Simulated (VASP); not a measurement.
Set up this calculation in VASP 6.6.1, as the native input.

```
Task                   : single point
Functional             : PBEsol
Potentials or basis    : VASP PAW PBE potentials, release 64 (Ir, O)
Cutoff                 : 600 eV
k mesh                 : 7 × 7 × 10
Occupations            : fermi-dirac, width 0.05 eV
Spin                   : collinear spin
Starting moments       : [1.0, 1.0, 0.0, 0.0, 0.0, 0.0] μB
Hubbard terms          : Ir d U = 2.0 eV
Dipole correction      : no
Further INCAR settings : ALGO = Normal; EDIFF = 1e-06; NBANDS = 34
```

The structure of IrO2 lies in POSCAR:

```
IrO2
1.0
    4.4823220075      0.0000000000      0.0000000000
    0.0000000000      4.4823220075      0.0000000000
    0.0000000000      0.0000000000      3.1480915123
Ir O
2 4
Direct
    0.0000000000      0.0000000000      0.0000000000
    0.5000000000      0.5000000000      0.5000000000
    0.3083436158      0.3083436158      0.0000000000
    0.1916563842      0.8083436158      0.5000000000
    0.6916563842      0.6916563842      0.0000000000
    0.8083436158      0.1916563842      0.5000000000
```

These files were run (other wordings do the same):

INCAR

```
SYSTEM = IrO2
PREC = Accurate ; ENCUT = 600
EDIFF = 1E-6 ; ISMEAR = -1
SIGMA = 0.05 ; LREAL = .FALSE.
LASPH = .TRUE. ; NELM = 200
ALGO = Normal ; ISIF = 2
LWAVE = .FALSE. ; LCHARG = .FALSE.
ISPIN = 2 ; MAGMOM = 1 1 0 0 0 0
LORBIT = 11 ; LMAXMIX = 4
LDAU = .TRUE. ; LDAUTYPE = 2
LDAUL = 2 -1 ; LDAUU = 2 0
LDAUJ = 0 0 ; LDAUPRINT = 1
GGA = PS ; NBANDS = 34
GGA_COMPAT = .FALSE.
```

KPOINTS

```
regular mesh
0
G
  7 7 10
  0 0 0
```

Potentials or basis: VASP PAW PBE potentials, release 64 (Ir, O).

The run is started by

```sh
$ cat potpaw_PBE.64/Ir/POTCAR potpaw_PBE.64/O/POTCAR > POTCAR
$ mpirun -np 1 vasp_std > vasp.out
```

It gave:

| Property | Result |
| --- | --- |
| Pressure | 0.3 GPa |
| Largest force | 0.005 eV/Å |
| Band gap on the k mesh | zero (filled and empty bands overlap) |
| Net moment | 0.00 μB per cell |
| Valence electrons inside the program's atomic spheres | Ir 8.50; O 4.99 |

Caveat: the PAW data sets were made with another functional, which shifts forces and pressure a little; spin-orbit coupling is left out, which moves the levels of the heavy elements.

It took 5.5 min on 1 thread of Oxide Virtual Turin-like Processor, with other jobs on the host, peak memory 0.33 GiB.
